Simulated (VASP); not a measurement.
# Si3Sn4 (C2) in VASP: single point with PBE

Aim: the single point of Si3Sn4 with PBE.

Everything below comes from runs of VASP 6.6.1. Logs are shortened: lines on timing, memory, paths and dates and some standing lists are left out, and cuts for length are marked.

## (1) The cell of the first run

The structure is monoclinic, space group C2 (No. 5). Conventional cell: a = 6.975 Å, b = 4.199 Å, c = 12.281 Å, α = 90.00°, β = 91.70°, γ = 90.00°. Si (site symmetry 1) has 5 Sn at 2.62 to 2.92 Å within 3.5 Å. Within 3.6 Å of Si (site symmetry 2) lie 6 Sn at 2.74 to 2.90 Å. Sn (site symmetry 1) has 5 Si at 2.74 to 2.92 Å within 3.6 Å. Within 3.5 Å of Sn (site symmetry 1) lie 3 Si at 2.62 to 2.67 Å and 1 Sn at 2.91 Å.

## (2) Single point, PBE

INCAR reads:

```
SYSTEM = Si3Sn4
ALGO = Normal
EDIFF = 1E-6
ENCUT = 500
GGA = PE
GGA_COMPAT = .FALSE.
ISIF = 2
ISMEAR = 0
LASPH = .TRUE.
LCHARG = .FALSE.
LREAL = .FALSE.
LWAVE = .FALSE.
NBANDS = 43
NELM = 120
PREC = Accurate
SIGMA = 0.2
```

KPOINTS reads:

```
k-points
0
G
  6 6 2
  0 0 0
```

POSCAR reads:

```
Si3Sn4
1.0
    3.4790105218     -2.0993498473      0.2410403015
    3.4790105218      2.0993498473      0.2410403015
   -0.4851223328      0.0000000000     12.2710850740
Si Sn
3 4
Direct
    0.0140336718      0.7043480429      0.7857472284
    0.2956519571      0.9859663282      0.2142527716
    0.7642404021      0.2357595979      0.5000000000
    0.4434408991      0.8619645863      0.6236992003
    0.1380354137      0.5565591009      0.3763007997
    0.6519162636      0.3257332871      0.1185455258
    0.6742667129      0.3480837364      0.8814544742
```

Potentials or basis: VASP PAW PBE potentials, release 64 (Si, Sn_d).

Run with:

```bash
> cat potpaw_PBE.64/Si/POTCAR potpaw_PBE.64/Sn_d/POTCAR > POTCAR
> mpirun -np 1 vasp_std > vasp.out
```

OUTCAR:

```text
SYSTEM = Si3Sn4
   EDIFF = 1E-6
   ENCUT = 500
   GGA = PE
   ISIF = 2
   ISMEAR = 0
   LASPH = .TRUE.
   LREAL = .FALSE.
   NELM = 120
   PREC = Accurate

 ion  position               nearest neighbor table
   1  0.014  0.704  0.786-   7 2.62   7 2.67   7 2.67   4 2.87   4 2.92
   2  0.296  0.986  0.214-   6 2.62   6 2.67   6 2.67   5 2.87   5 2.92
   3  0.764  0.236  0.500-   4 2.74   5 2.74   5 2.82   4 2.82   5 2.90   4 2.90
   4  0.443  0.862  0.624-   3 2.74   3 2.82   1 2.87   3 2.90   1 2.92   7 3.64
   5  0.138  0.557  0.376-   3 2.74   3 2.82   2 2.87   3 2.90   2 2.92   6 3.64
   6  0.652  0.326  0.119-   2 2.62   2 2.67   2 2.67   7 2.91   5 3.64
   7  0.674  0.348  0.881-   1 2.62   1 2.67   1 2.67   6 2.91   4 3.64

  LATTYP: Found a base centered monoclinic cell.
 ALAT       =     6.9747013234
 B/A-ratio  =     0.6019898917
 C/A-ratio  =     1.7607450297
 COS(beta)  =    -0.0296560627

  Lattice vectors:

 A1 = (  -3.4790105218,   2.0993498473,  -0.2410403015)
 A2 = (  -3.4790105218,  -2.0993498473,  -0.2410403015)
 A3 = (  -0.4851223328,   0.0000000000,  12.2710850740)

Analysis of symmetry for initial positions (statically):
=====================================================================
 Subroutine PRICEL returns:
 Original cell was already a primitive cell.

 Routine SETGRP: Setting up the symmetry group for a
 base centered monoclinic supercell.

 Subroutine GETGRP returns: Found  2 space group operations
 (whereof  2 operations were pure point group operations)
 out of a pool of  4 trial point group operations.

The static configuration has the point symmetry C_2 .

Analysis of symmetry for dynamics (positions and initial velocities):
=====================================================================
 Subroutine PRICEL returns:
 Original cell was already a primitive cell.

 Routine SETGRP: Setting up the symmetry group for a
 base centered monoclinic supercell.

 Subroutine GETGRP returns: Found  2 space group operations
 (whereof  2 operations were pure point group operations)
 out of a pool of  4 trial point group operations.

The dynamic configuration has the point symmetry C_2 .

 Subroutine INISYM returns: Found  2 space group operations
 (whereof  2 operations are pure point group operations),
 and found     1 'primitive' translations

----------------------------------------------------------------------------------------

                                     Primitive cell

  volume of cell :     179.7386

  direct lattice vectors                    reciprocal lattice vectors
     3.479010522 -2.099349847  0.241040301     0.143326445 -0.238168974  0.005666236
     3.479010522  2.099349847  0.241040301     0.143326445  0.238168974  0.005666236
    -0.485122333  0.000000000 12.271085074    -0.005630708  0.000000000  0.081269783

  length of vectors
     4.070489457  4.070489457 12.280670689     0.278027042  0.278027042  0.081464609

  position of ions in fractional coordinates (direct lattice)
     0.014033672  0.704348043  0.785747228
     0.295651957  0.985966328  0.214252772
     0.764240402  0.235759598  0.500000000
     0.443440899  0.861964586  0.623699200
     0.138035414  0.556559101  0.376300800
     0.651916264  0.325733287  0.118545526
     0.674266713  0.348083736  0.881454474

  ion indices of the primitive-cell ions
   primitive index   ion index
                 1           1
                 2           2
                 3           3
                 4           4
                 5           5
                 6           6
                 7           7

----------------------------------------------------------------------------------------

 KPOINTS: k-points

Automatic generation of k-mesh.
 Grid dimensions read from file:
 generate k-points for:    6    6    2

 Generating k-lattice:

  Cartesian coordinates                     Fractional coordinates (reciprocal lattice)
     0.023887741 -0.039694829  0.000944373     0.166666667  0.000000000  0.000000000
     0.023887741  0.039694829  0.000944373     0.000000000  0.166666667  0.000000000
    -0.002815354  0.000000000  0.040634891     0.000000000  0.000000000  0.500000000

  Length of vectors
     0.046337840  0.046337840  0.040732304

  Shift w.r.t. Gamma in fractional coordinates (k-lattice)
     0.000000000  0.000000000  0.000000000

 Subroutine IBZKPT returns following result:
 ===========================================

 Found     26 irreducible k-points:

 Following reciprocal coordinates:
            Coordinates               Weight
  0.000000  0.000000  0.000000      1.000000
  0.166667 -0.000000 -0.000000      4.000000
  0.333333 -0.000000  0.000000      4.000000
  0.500000 -0.000000 -0.000000      2.000000
  0.166667  0.166667 -0.000000      2.000000
  0.333333  0.166667 -0.000000      4.000000
[... 16 lines left out ...]
  0.333333  0.333333  0.500000      2.000000
  0.500000  0.333333  0.500000      4.000000
 [... further k-points ...]
   k-points           NKPTS =     26   k-points in BZ     NKDIM =     26   number of bands    NBANDS=     43
   number of dos      NEDOS =    301   number of ions     NIONS =      7
   total plane-waves  NPLWV =  81000
   dimension x,y,z NGX =    30 NGY =   30 NGZ =   90
   dimension x,y,z NGXF=    60 NGYF=   60 NGZF=  180
   ions per type =               3   4
   NGX,Y,Z   is equivalent  to a cutoff of  12.25, 12.25, 12.18 a.u.
   NGXF,Y,Z  is equivalent  to a cutoff of  24.51, 24.51, 24.37 a.u.
 SYSTEM =  Si3Sn4
   PREC   = accura    normal or accurate (medium, high low for compatibility)
   ISTART =      0    job   : 0-new  1-cont  2-samecut
   ICHARG =      2    charge: 1-file 2-atom 10-const
   ISPIN  =      1    spin polarized calculation?
   LNONCOLLINEAR =      F non collinear calculations
   LSORBIT =      F    spin-orbit coupling
   LASPH  =      T    aspherical Exc in radial PAW
   ENCUT  =  500.0 eV  36.75 Ry    6.06 a.u.   7.42  7.42 22.39*2*pi/ulx,y,z
   NELM   =    120;   NELMIN=  2; NELMDL= -5     # of ELM steps
   EDIFF  = 0.1E-05   stopping-criterion for ELM
   LREAL  =      F    real-space projection
   EDIFFG = 0.1E-04   stopping-criterion for IOM
   NSW    =      0    number of steps for IOM
   IBRION =     -1    ionic relax: 0-MD 1-quasi-New 2-CG
   NFREE  =      0    steps in history (QN), initial steepest desc. (CG)
   ISIF   =      2    stress and relaxation
   ISYM   =      2    0-nonsym 1-usesym 2-fastsym
   POTIM  = 0.5000    time-step for ionic-motion
   TEBEG  =    0.0;   TEEND  =   0.0 temperature during run
   PSTRESS=    0.0 pullay stress
   NELECT =      68.0000    total number of electrons
   NUPDOWN=      -1.0000    fix difference up-down
   EMIN   =  10.00;   EMAX   =-10.00  energy-range for DOS
   EFERMI =   0.00;   METHOD = LEGACY
   ISMEAR =     0;   SIGMA  =   0.20  broadening in eV -4-tet -1-fermi 0-gaus
   EFERMI_NEDOS =   21; number of points for ismear=-14 and -15
   IALGO  =     38    algorithm
   IMIX   =      4    mixing-type and parameters
     AMIX     =   0.40;   BMIX     =  1.00
     AMIX_MAG =   1.60;   BMIX_MAG =  1.00
  volume/ion in A,a.u.               =      25.68       173.28
  Fermi-wavevector in a.u.,A,eV,Ry     =   1.184033  2.237499 19.074488  1.401935
  Thomas-Fermi vector in A             =   2.320256
   LORBIT       =      0    0 simple, 1 ext, 2 COOP (PROOUT), +10 PAW based schemes
   GGA     = PE    functional components
   LHFCALC =     F    Hartree Fock is set to
   AEXX    =    0.0000 exact exchange contribution
   IVDW    =     0    specifies the selected vdW correction
   LEPSILON=     F    determine dielectric tensor
   LRPA    =     F    only Hartree local field effects (RPA)
 non-spin polarized calculation
 Gauss-broadening in eV      SIGMA  =   0.20
  energy-cutoff  :      500.00
  volume of cell :      179.74
 maximum number of plane-waves:      4589
 NGX is ok and might be reduce to    30
   NGX = 15   NGY = 15   NGZ = 45

 number of electron      68.0000002 magnetization

 Free energy of the ion-electron system (eV)
  ---------------------------------------------------
  ext. energy  EPLUGINS =         0.00000000
  ---------------------------------------------------
  free energy    TOTEN  =       -29.62701388 eV

  energy without entropy =      -29.53997259  energy(sigma->0) =      -29.58349324

 E-fermi :   6.4116     XC(G=0):  -9.6801

 val. band max:        6.3914887277   @ k =  -0.1667   0.1667   0.5000
 cond. band min:       6.4197228864   @ k =   0.0000   0.0000   0.5000
 fundamental gap:      0.0282341588
 Fermi energy:         6.4116286115

 k-point     1 :       0.0000    0.0000    0.0000
  band No.  band energies     occupation
      1     -14.9419      2.00000
      2     -14.8812      2.00000
      3     -14.8778      2.00000
      4     -14.8686      2.00000
      5     -14.8652      2.00000
      6     -14.8611      2.00000
[... 35 lines left out ...]
     42       9.8404      0.00000
     43      10.2281      0.00000

 k-point     2 :       0.1667   -0.0000   -0.0000
  band No.  band energies     occupation
      1     -14.9395      2.00000
      2     -14.8843      2.00000
      3     -14.8784      2.00000
      4     -14.8712      2.00000
      5     -14.8637      2.00000
      6     -14.8600      2.00000
[... 35 lines left out ...]
     42      10.3782      0.00000
     43      10.4772      0.00000

 k-point     3 :       0.3333   -0.0000    0.0000
  band No.  band energies     occupation
      1     -14.9353      2.00000
      2     -14.8919      2.00000
      3     -14.8798      2.00000
      4     -14.8756      2.00000
      5     -14.8629      2.00000
      6     -14.8592      2.00000
[... 35 lines left out ...]
     42      10.3626      0.00000
     43      10.7966      0.00000

 k-point     4 :       0.5000   -0.0000   -0.0000
  band No.  band energies     occupation
      1     -14.9334      2.00000
      2     -14.8959      2.00000
      3     -14.8807      2.00000
      4     -14.8775      2.00000
      5     -14.8639      2.00000
      6     -14.8599      2.00000
[... 863 lines left out ...]
     42      10.6801      0.00000
     43      11.0907      0.00000

 k-point    23 :       0.3333    0.3333    0.5000
  band No.  band energies     occupation
      1     -14.9324      2.00000
      2     -14.8889      2.00000
      3     -14.8829      2.00000
      4     -14.8731      2.00000
      5     -14.8681      2.00000
      6     -14.8661      2.00000
[... 35 lines left out ...]
     42      10.4752      0.00000
     43      11.1794      0.00000

 k-point    24 :       0.5000    0.3333    0.5000
  band No.  band energies     occupation
      1     -14.9300      2.00000
      2     -14.8935      2.00000
      3     -14.8850      2.00000
      4     -14.8738      2.00000
      5     -14.8664      2.00000
      6     -14.8641      2.00000
[... 35 lines left out ...]
     42      10.4355      0.00000
     43      10.9139      0.00000

 [... further k-points ...]

------------------------ aborting loop because EDIFF is reached ----------------------------------------

  FORCE on cell =-STRESS in cart. coord.  units (eV):
  Direction    XX          YY          ZZ          XY          YZ          ZX
  --------------------------------------------------------------------------------------
  -------------------------------------------------------------------------------------
  Total        0.2046103      0.6839449     -0.8031504      0.0000000      0.0000000      0.3637936
  in kB        1.8238817      6.0966357     -7.1592253      0.0000000      0.0000000      3.2428296
  external PRESSURE =       0.2537640 kB  Pullay stress =       0.0000000 kB

 VOLUME and BASIS-vectors are now :
 -----------------------------------------------------------------------------
  energy-cutoff  :      500.00
  volume of cell :      179.74
      direct lattice vectors                 reciprocal lattice vectors
     3.479010522 -2.099349847  0.241040301     0.143326445 -0.238168974  0.005666236
     3.479010522  2.099349847  0.241040301     0.143326445  0.238168974  0.005666236
    -0.485122333  0.000000000 12.271085074    -0.005630708  0.000000000  0.081269783

 POSITION                                       TOTAL-FORCE (eV/Angst)
 -----------------------------------------------------------------------------------
      2.11807      1.44921      9.81513         0.053908     -0.034101      0.027229
      4.35482      1.44921      2.93804        -0.053908     -0.034101     -0.027229
      3.23645     -1.10947      6.37658         0.000000     -0.040636     -0.000000
      4.23895      0.87863      7.96812        -0.051481      0.017480     -0.083957
      2.23395      0.87863      4.78504         0.051481      0.017480      0.083957
      3.34374     -0.68477      1.69034         0.007406      0.036940      0.070460
      3.12915     -0.68477     11.06283        -0.007406      0.036940     -0.070460
 -----------------------------------------------------------------------------------
    total drift:                                0.000000      0.000380     -0.000000

  FREE ENERGIE OF THE ION-ELECTRON SYSTEM (eV)
  ---------------------------------------------------
  free  energy   TOTEN  =       -29.6270138814 eV

  energy  without entropy=      -29.5399725909  energy(sigma->0) =      -29.58349324
```

Run time: 2.7 min. Hardware: 1 thread of Intel Xeon 6975P-C (Granite Rapids), shared host; peak memory 0.35 GiB.

What came out:

```
Free energy            : -29.6270 eV
Pressure               : 0.0 GPa
Largest force          : 0.100 eV/Å
Band gap on the k mesh : zero (band 34 reaches 7.87 eV, above the bottom of band 35 at 5.44 eV)
```

Forces in eV/Å, atoms in the order of the input:
```
Si   0.054 -0.034  0.027
Si  -0.054 -0.034 -0.027
Si   0.000 -0.041  0.000
Sn  -0.051  0.017 -0.084
Sn   0.051  0.017  0.084
Sn   0.007  0.037  0.070
Sn  -0.007  0.037 -0.070
```

Caveat: spin-orbit coupling is left out, which moves the levels of the heavy elements.
